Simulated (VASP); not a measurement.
# Hf (Pm-3m) in VASP: single point with PBEsol

Aim: the single point of Hf with PBEsol.

All numbers are computed with VASP 6.6.1; they aren't measurements. Logs are shortened: lines on timing, memory, paths and dates and some standing lists are left out, and cuts for length are marked.

### Step 1. The cell of the first run

Symmetry: Pm-3m, No. 221, cubic system. Conventional cell: a = 3.979 Å, b = 3.979 Å, c = 3.979 Å, α = 90.00°, β = 90.00°, γ = 90.00°. Hf (site symmetry m-3m) has 6 Hf at 3.98 Å within 5.2 Å.

This isn't the form of Hf at room conditions, which is hcp.

### Step 2. Single point, PBEsol

Input file INCAR:

```
PREC = Accurate
ENCUT = 500
EDIFF = 1E-6
ISMEAR = -1
SIGMA = 0.1
LREAL = False
LASPH = True
NELM = 120
ALGO = Normal
ISIF = 2
LWAVE = False
LCHARG = True
GGA = PS
LELF = True
LVHAR = True
NBANDS = 11
GGA_COMPAT = False
```

Input file KPOINTS:

```
regular mesh
0
Gamma
  6 6 6
```

Input file POSCAR:

```
Hf
1.0
    3.9785712500      0.0000000000      0.0000000000
    0.0000000000      3.9785712500      0.0000000000
    0.0000000000      0.0000000000      3.9785712500
Hf
1
Direct
    0.0000000000      0.0000000000      0.0000000000
```

Potentials or basis: VASP PAW PBE potentials, release 64 (Hf_pv).

Command:

```console
$ cat potpaw_PBE.64/Hf_pv/POTCAR > POTCAR
$ mpirun -np 1 vasp_std > vasp.out
```

OUTCAR:

```text
PREC = Accurate
   ENCUT = 500
   EDIFF = 1E-6
   ISMEAR = -1
   LREAL = False
   LASPH = True
   NELM = 120
   ISIF = 2
   GGA = PS

 ion  position               nearest neighbor table
   1  0.000  0.000  0.000-

  LATTYP: Found a simple cubic cell.
 ALAT       =     3.9785712500

  Lattice vectors:

 A1 = (   3.9785712500,   0.0000000000,   0.0000000000)
 A2 = (   0.0000000000,   3.9785712500,   0.0000000000)
 A3 = (   0.0000000000,   0.0000000000,   3.9785712500)

Analysis of symmetry for initial positions (statically):
=====================================================================
 Subroutine PRICEL returns:
 Original cell was already a primitive cell.

 Routine SETGRP: Setting up the symmetry group for a
 simple cubic supercell.

 Subroutine GETGRP returns: Found 48 space group operations
 (whereof 48 operations were pure point group operations)
 out of a pool of 48 trial point group operations.

The static configuration has the point symmetry O_h .

Analysis of symmetry for dynamics (positions and initial velocities):
=====================================================================
 Subroutine PRICEL returns:
 Original cell was already a primitive cell.

 Routine SETGRP: Setting up the symmetry group for a
 simple cubic supercell.

 Subroutine GETGRP returns: Found 48 space group operations
 (whereof 48 operations were pure point group operations)
 out of a pool of 48 trial point group operations.

The dynamic configuration has the point symmetry O_h .

 Subroutine INISYM returns: Found 48 space group operations
 (whereof 48 operations are pure point group operations),
 and found     1 'primitive' translations

----------------------------------------------------------------------------------------

                                     Primitive cell

  volume of cell :      62.9769

  direct lattice vectors                    reciprocal lattice vectors
     3.978571250  0.000000000  0.000000000     0.251346510  0.000000000  0.000000000
     0.000000000  3.978571250  0.000000000     0.000000000  0.251346510  0.000000000
     0.000000000  0.000000000  3.978571250     0.000000000  0.000000000  0.251346510

  length of vectors
     3.978571250  3.978571250  3.978571250     0.251346510  0.251346510  0.251346510

  position of ions in fractional coordinates (direct lattice)
     0.000000000  0.000000000  0.000000000

  ion indices of the primitive-cell ions
   primitive index   ion index
                 1           1

----------------------------------------------------------------------------------------

 KPOINTS: regular mesh

Automatic generation of k-mesh.
 Grid dimensions read from file:
 generate k-points for:    6    6    6

 Generating k-lattice:

  Cartesian coordinates                     Fractional coordinates (reciprocal lattice)
     0.041891085  0.000000000  0.000000000     0.166666667  0.000000000  0.000000000
     0.000000000  0.041891085  0.000000000     0.000000000  0.166666667  0.000000000
     0.000000000  0.000000000  0.041891085     0.000000000  0.000000000  0.166666667

  Length of vectors
     0.041891085  0.041891085  0.041891085

  Shift w.r.t. Gamma in fractional coordinates (k-lattice)
     0.000000000  0.000000000  0.000000000

 Subroutine IBZKPT returns following result:
 ===========================================

 Found     20 irreducible k-points:

 Following reciprocal coordinates:
            Coordinates               Weight
  0.000000  0.000000  0.000000      1.000000
  0.166667  0.000000  0.000000      6.000000
  0.333333  0.000000  0.000000      6.000000
  0.500000  0.000000  0.000000      3.000000
  0.166667  0.166667  0.000000     12.000000
  0.333333  0.166667  0.000000     24.000000
[... 12 lines left out ...]
  0.500000  0.500000  0.333333      6.000000
  0.500000  0.500000  0.500000      1.000000
   k-points           NKPTS =     20   k-points in BZ     NKDIM =     20   number of bands    NBANDS=     11
   number of dos      NEDOS =    301   number of ions     NIONS =      1
   total plane-waves  NPLWV =  27000
   dimension x,y,z NGX =    30 NGY =   30 NGZ =   30
   dimension x,y,z NGXF=    60 NGYF=   60 NGZF=   60
   ions per type =               1
   NGX,Y,Z   is equivalent  to a cutoff of  12.54, 12.54, 12.54 a.u.
   NGXF,Y,Z  is equivalent  to a cutoff of  25.07, 25.07, 25.07 a.u.
 SYSTEM =  unknown system
   PREC   = accura    normal or accurate (medium, high low for compatibility)
   ISTART =      0    job   : 0-new  1-cont  2-samecut
   ICHARG =      2    charge: 1-file 2-atom 10-const
   ISPIN  =      1    spin polarized calculation?
   LNONCOLLINEAR =      F non collinear calculations
   LSORBIT =      F    spin-orbit coupling
   LASPH  =      T    aspherical Exc in radial PAW
   ENCUT  =  500.0 eV  36.75 Ry    6.06 a.u.   7.25  7.25  7.25*2*pi/ulx,y,z
   NELM   =    120;   NELMIN=  2; NELMDL= -5     # of ELM steps
   EDIFF  = 0.1E-05   stopping-criterion for ELM
   LREAL  =      F    real-space projection
   EDIFFG = 0.1E-04   stopping-criterion for IOM
   NSW    =      0    number of steps for IOM
   IBRION =     -1    ionic relax: 0-MD 1-quasi-New 2-CG
   NFREE  =      0    steps in history (QN), initial steepest desc. (CG)
   ISIF   =      2    stress and relaxation
   ISYM   =      2    0-nonsym 1-usesym 2-fastsym
   POTIM  = 0.5000    time-step for ionic-motion
   TEBEG  =    0.0;   TEEND  =   0.0 temperature during run
   PSTRESS=    0.0 pullay stress
   NELECT =      10.0000    total number of electrons
   NUPDOWN=      -1.0000    fix difference up-down
   EMIN   =  10.00;   EMAX   =-10.00  energy-range for DOS
   EFERMI =   0.00;   METHOD = LEGACY
   ISMEAR =    -1;   SIGMA  =   0.10  broadening in eV -4-tet -1-fermi 0-gaus
   EFERMI_NEDOS =   21; number of points for ismear=-14 and -15
   IALGO  =     38    algorithm
   IMIX   =      4    mixing-type and parameters
     AMIX     =   0.40;   BMIX     =  1.00
     AMIX_MAG =   1.60;   BMIX_MAG =  1.00
  volume/ion in A,a.u.               =      62.98       424.99
  Fermi-wavevector in a.u.,A,eV,Ry     =   0.886505  1.675251 10.692690  0.785891
  Thomas-Fermi vector in A             =   2.007680
   LORBIT       =      0    0 simple, 1 ext, 2 COOP (PROOUT), +10 PAW based schemes
   GGA     = PS    functional components
   LHFCALC =     F    Hartree Fock is set to
   AEXX    =    0.0000 exact exchange contribution
   IVDW    =     0    specifies the selected vdW correction
   LEPSILON=     F    determine dielectric tensor
   LRPA    =     F    only Hartree local field effects (RPA)
 non-spin polarized calculation
  energy-cutoff  :      500.00
  volume of cell :       62.98
 maximum number of plane-waves:      1628
 NGX is ok and might be reduce to    30
   NGX = 15   NGY = 15   NGZ = 15

 number of electron      10.0000000 magnetization

 number of electron       9.9999996 magnetization

 Free energy of the ion-electron system (eV)
  ---------------------------------------------------
  ext. energy  EPLUGINS =         0.00000000
  ---------------------------------------------------
  free energy    TOTEN  =        -6.12748291 eV

  energy without entropy =       -5.97423742  energy(sigma->0) =       -6.05086016

 E-fermi :  -0.3780     XC(G=0):  -7.3128

 val. band max:       -0.4312301557   @ k =   0.3333   0.3333   0.1667
 cond. band min:      -0.3644861342   @ k =   0.5000   0.1667   0.0000
 fundamental gap:      0.0667440215
 Fermi energy:        -0.3779522991

 k-point     1 :       0.0000    0.0000    0.0000
  band No.  band energies     occupation
      1     -32.8524      2.00000
      2     -32.8524      2.00000
      3     -32.8524      2.00000
      4      -4.3819      2.00000
      5      -0.7759      1.96330
      6      -0.7759      1.96330
      7       1.4976      0.00000
      8       1.4976      0.00000
      9       1.4976      0.00000
     10       6.1556      0.00000
     11       6.1556      0.00000

 k-point     2 :       0.1667    0.0000    0.0000
  band No.  band energies     occupation
      1     -32.8599      2.00000
      2     -32.8519      2.00000
      3     -32.8519      2.00000
      4      -4.0924      2.00000
      5      -0.7180      1.93543
      6      -0.6390      1.86303
      7       1.2648      0.00000
      8       1.2648      0.00000
      9       1.5157      0.00000
     10       4.4938      0.00000
     11       6.6388      0.00000

 k-point     3 :       0.3333    0.0000    0.0000
  band No.  band energies     occupation
      1     -32.8746      2.00000
      2     -32.8508      2.00000
      3     -32.8508      2.00000
      4      -3.3624      2.00000
      5      -0.5963      1.79748
      6      -0.4367      1.28534
      7       0.8783      0.00001
      8       0.8783      0.00001
      9       1.5524      0.00000
     10       2.6972      0.00000
     11       7.6637      0.00000

 k-point     4 :       0.5000    0.0000    0.0000
  band No.  band energies     occupation
      1     -32.8820      2.00000
      2     -32.8503      2.00000
      3     -32.8503      2.00000
      4      -2.8387      2.00000
      5      -0.5322      1.64766
      6      -0.5009      1.54741
      7       0.7119      0.00004
      8       0.7119      0.00004
      9       1.5709      0.00000
     10       2.0563      0.00000
     11       8.2884      0.00000

 k-point     5 :       0.1667    0.1667    0.0000
  band No.  band energies     occupation
      1     -32.8594      2.00000
      2     -32.8592      2.00000
      3     -32.8514      2.00000
      4      -3.7986      2.00000
      5      -0.6264      1.84614
      6      -0.5141      1.59205
      7       0.9654      0.00000
      8       1.2543      0.00000
      9       1.3279      0.00000
     10       4.7456      0.00000
     11       5.1420      0.00000
[... 155 lines left out ...]
 k-point    17 :       0.3333    0.3333    0.3333
  band No.  band energies     occupation
      1     -32.8712      2.00000
      2     -32.8710      2.00000
      3     -32.8710      2.00000
      4      -1.1905      1.99941
      5      -0.0823      0.09886
      6      -0.0823      0.09886
      7       0.2759      0.00289
      8       0.7909      0.00002
      9       0.7909      0.00002
     10       4.5215      0.00000
     11       4.5215      0.00000

 k-point    18 :       0.5000    0.3333    0.3333
  band No.  band energies     occupation
      1     -32.8783      2.00000
      2     -32.8705      2.00000
      3     -32.8704      2.00000
      4      -0.5922      1.78994
      5      -0.4657      1.41275
      6      -0.2202      0.34232
      7       0.4095      0.00076
      8       0.7941      0.00002
      9       2.1637      0.00000
     10       2.4245      0.00000
     11       4.9250      0.00000

 k-point    19 :       0.5000    0.5000    0.3333
  band No.  band energies     occupation
      1     -32.8777      2.00000
      2     -32.8777      2.00000
      3     -32.8699      2.00000
      4      -0.6008      1.80556
      5      -0.2859      0.56988
      6      -0.2859      0.56988
      7       0.4861      0.00035
      8       2.0823      0.00000
      9       2.3680      0.00000
     10       2.7195      0.00000
     11       2.7195      0.00000

 k-point    20 :       0.5000    0.5000    0.5000
  band No.  band energies     occupation
      1     -32.8771      2.00000
      2     -32.8771      2.00000
      3     -32.8771      2.00000
      4      -0.4782      1.46316
      5      -0.4782      1.46316
      6      -0.4782      1.46315
      7       2.0944      0.00000
      8       2.0944      0.00000
      9       2.7960      0.00000
     10       3.0514      0.00000
     11       3.0514      0.00000

------------------------ aborting loop because EDIFF is reached ----------------------------------------

  FORCE on cell =-STRESS in cart. coord.  units (eV):
  Direction    XX          YY          ZZ          XY          YZ          ZX
  --------------------------------------------------------------------------------------
  -------------------------------------------------------------------------------------
  Total       -4.5256345     -4.5256345     -4.5256345      0.0000000      0.0000000     -0.0000000
  in kB     -115.1353374   -115.1353374   -115.1353374      0.0000000      0.0000000     -0.0000000
  external PRESSURE =    -115.1353374 kB  Pullay stress =       0.0000000 kB

 VOLUME and BASIS-vectors are now :
 -----------------------------------------------------------------------------
  energy-cutoff  :      500.00
  volume of cell :       62.98
      direct lattice vectors                 reciprocal lattice vectors
     3.978571250  0.000000000  0.000000000     0.251346510  0.000000000  0.000000000
     0.000000000  3.978571250  0.000000000     0.000000000  0.251346510  0.000000000
     0.000000000  0.000000000  3.978571250     0.000000000  0.000000000  0.251346510

 POSITION                                       TOTAL-FORCE (eV/Angst)
 -----------------------------------------------------------------------------------
      0.00000      0.00000      0.00000         0.000000      0.000000      0.000000
 -----------------------------------------------------------------------------------
    total drift:                                0.000000      0.000000     -0.000000

  FREE ENERGIE OF THE ION-ELECTRON SYSTEM (eV)
  ---------------------------------------------------
  free  energy   TOTEN  =        -6.1274829053 eV

  energy  without entropy=       -5.9742374180  energy(sigma->0) =       -6.05086016
```

It took 21 s on 1 thread of Intel Xeon 8259CL, shared host; peak memory 0.16 GiB.

Results:

```
Free energy            : -6.1275 eV
Pressure               : -11.5 GPa
Band gap on the k mesh : zero (bands 5 and 6 overlap by 0.69 eV)
```

Caveat: the cell stands under tension; the PAW data sets were made with another functional, which shifts forces and pressure a little; spin-orbit coupling is left out, which moves the levels of the heavy elements.

The gap in the log of VASP goes by the Fermi energy; the results here count the filled bands.